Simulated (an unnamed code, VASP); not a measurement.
**SiMo3: VASP beside the unnamed code**

Contents of INCAR:

```
SYSTEM = SiMo3
PREC = Accurate ; ENCUT = 500
EDIFF = 1E-7 ; ISMEAR = 0
SIGMA = 0.2 ; LREAL = .False.
LASPH = .True. ; NELM = 120
ALGO = Normal ; ISIF = 3
LWAVE = .False. ; LCHARG = .False.
GGA = PE ; IBRION = 2
NSW = 36 ; EDIFFG = -0.08
GGA_COMPAT = .False. ; NELMIN = 4
```

File KPOINTS:

```
Automatic mesh
0
Gamma
  5 5 5
  0 0 0
```

The input POSCAR:

```
SiMo3
1.0
    4.1882597300      0.0000000000      0.0000000000
    0.0000000000      4.1882597300      0.0000000000
    0.0000000000      0.0000000000      4.1882597300
Si Mo
1 3
Direct
    0.5000000000      0.5000000000      0.5000000000
    0.0000000000      0.5000000000      0.5000000000
    0.5000000000      0.0000000000      0.5000000000
    0.5000000000      0.5000000000      0.0000000000
```

Input for the unnamed code:

```yaml
crystal:
  lattice:
    - [4.18825973, 0.0, 0.0]
    - [0.0, 4.18825973, 0.0]
    - [0.0, 0.0, 4.18825973]
  atoms:
    - { symbol: Si, position: [0.5, 0.5, 0.5] }
    - { symbol: Mo, position: [0.0, 0.5, 0.5] }
    - { symbol: Mo, position: [0.5, 0.0, 0.5] }
    - { symbol: Mo, position: [0.5, 0.5, 0.0] }
basis:
  ecutwfc: 420
kpoints:
  mp_grid: { grid: [5, 5, 5] }
hamiltonian:
  xc: pbe
scf:
  occupations: { method: gaussian, width: 0.2 }
  lower_state_search: "off"
output:
  forces: true
  stress: true
  eigenvalues: true
relax:
  adjacent_minimum: "off"
  f_tol: 0.08
  max_steps: 16
  cell: { stress_tol: 0.8 }
```

Alike in both runs: task relaxation of cell and atoms; functional PBE; k mesh 5 × 5 × 5; occupations gaussian, width 0.2 eV; no spin polarisation.

```csv
,VASP,unnamed code
version,VASP 6.6.1,unnamed code
potentials or method,"VASP PAW PBE potentials, release 64 (Si, Mo_sv), cutoff 500 eV","scalar-relativistic, plane waves, PAW"
valence electrons in the cell,46,46
```

The unnamed code gave:

```
gap on the k mesh at the Fermi level, each at its own relaxed structure (eV) : none
relaxed volume (Å³/atom)                                                     : 23.34
relaxed cell length with the largest relative difference (Å)                 : 4.536
```

Question: What did VASP give for the same quantities?

Answer: gap on the k mesh at the Fermi level, each at its own relaxed structure (eV): none; relaxed volume (Å³/atom): 23.43; relaxed cell length with the largest relative difference (Å): 4.542.

A gap of «none» marks a metal or a gap that the smearing closes.

Noted on VASP's run: the volume moved by over 15 %.

Time and hardware:

|  | VASP | unnamed code |
| --- | --- | --- |
| wall time | not given | 10 s |
| run on | 1 core | 1 thread |
| processor | Intel Xeon 8259CL | Intel Xeon at 2.7 GHz |
| launch command | `mpirun -np 1 vasp_std > vasp.out` | `dft run input.yaml --threads 1 --pin off --max-ram 2560MiB --backend cpu --events-out ev --progress --plain --runs-dir out` |

Each run was timed once on a shared host, so it is rough. The unnamed code's time covers its whole relaxation, of 5 steps. The unnamed code was a development build.
